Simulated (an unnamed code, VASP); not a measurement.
**Ge2H in VASP and in the unnamed code**

Contents of INCAR:

```
ALGO = Normal
DIPOL = 0.5 0.5 0.265
EDIFF = 1E-6
ENCUT = 520
GGA = PE
IDIPOL = 3
ISIF = 2
ISMEAR = 0
ISPIN = 2
IVDW = 12
LASPH = True
LCHARG = False
LDIPOL = True
LORBIT = 11
LREAL = False
LWAVE = False
MAGMOM = 0 0 1
NBANDS = 26
NELM = 150
PREC = Accurate
SIGMA = 0.1
```

The input KPOINTS:

```
k-points
0
Gamma
  9 9 1
```

The input POSCAR:

```
Ge2H
1.0
    4.0226895460      0.0000000000      0.0000000000
   -2.0113447730      3.4837513384      0.0000000000
    0.0000000000      0.0000000000     17.6842610184
Ge H
2 1
Direct
    0.3333333333      0.6666666667      0.2648830513
    0.6666666667      0.3333333333      0.2261898304
    0.7777777778      0.2222222222      0.3039007970
```

Input for the unnamed code:

```yaml
crystal:
  lattice:
    - [4.022689546, 0.0, 0.0]
    - [-2.011344773, 3.4837513384, 0.0]
    - [0.0, 0.0, 17.6842610184]
  atoms:
    - { symbol: Ge, position: [0.3333333333, 0.6666666667, 0.2648830513] }
    - { symbol: Ge, position: [0.6666666667, 0.3333333333, 0.2261898304] }
    - { symbol: H, position: [0.7777777778, 0.2222222222, 0.303900797], spin: 1.0 }
basis:
  ecutwfc: 420
kpoints:
  mp_grid: { grid: [9, 9, 1] }
hamiltonian:
  xc: pbe
  pseudopotentials: { kind: paw, paw: { folder: soft_1 } }
  dispersion: d3bj
scf:
  occupations: { method: gaussian, width: 0.1 }
output:
  forces: true
  eigenvalues: true
  populations: true
magnetization:
  spin_polarized: true
efield:
  axis: 3
  dipole_correction: true
  ramp_width: 0.04
```

Alike in both runs: task single point; functional PBE; dispersion D3(BJ); k mesh 9 × 9 × 1; occupations gaussian, width 0.1 eV; collinear spin.

|  | VASP | unnamed code |
| --- | --- | --- |
| version | VASP 6.6.1 | unnamed code |
| potentials or method | VASP PAW PBE potentials, release 64 (Ge_d, H) | scalar-relativistic, plane waves, PAW |
| plane-wave cutoff (eV) | 520 | 420 |
| valence electrons in the cell | 29 | 29 |

The unnamed code gave:

| Item | Value |
| --- | --- |
| gap on the k mesh at the Fermi level (eV) | none |
| rms of the force components (eV/Å) | 0.774 |
| net moment per atom (μB) | 0.00 |

**Question.** Estimate VASP's values.

**Answer.** gap on the k mesh at the Fermi level (eV): none; rms of the force components (eV/Å): 0.767; net moment per atom (μB): 0.00.

Atom by atom the forces differ by 0.008 eV/Å (rms over components). A gap of «none» marks a metal or a gap that the smearing closes. The unnamed code's warnings: seeded moment not kept.

Run times:

- unnamed code: 42 s of wall time on 1 thread of an Arm Neoverse V2, started by `dft run input.yaml --threads 1 --pin off --max-ram 3072MiB --backend cpu --events-out ev --progress --plain --runs-dir out`.

Each run was timed once on a shared host, so it is rough. A time includes anything else that the run computed. The unnamed code was a development build. These times show the scale of the cost.
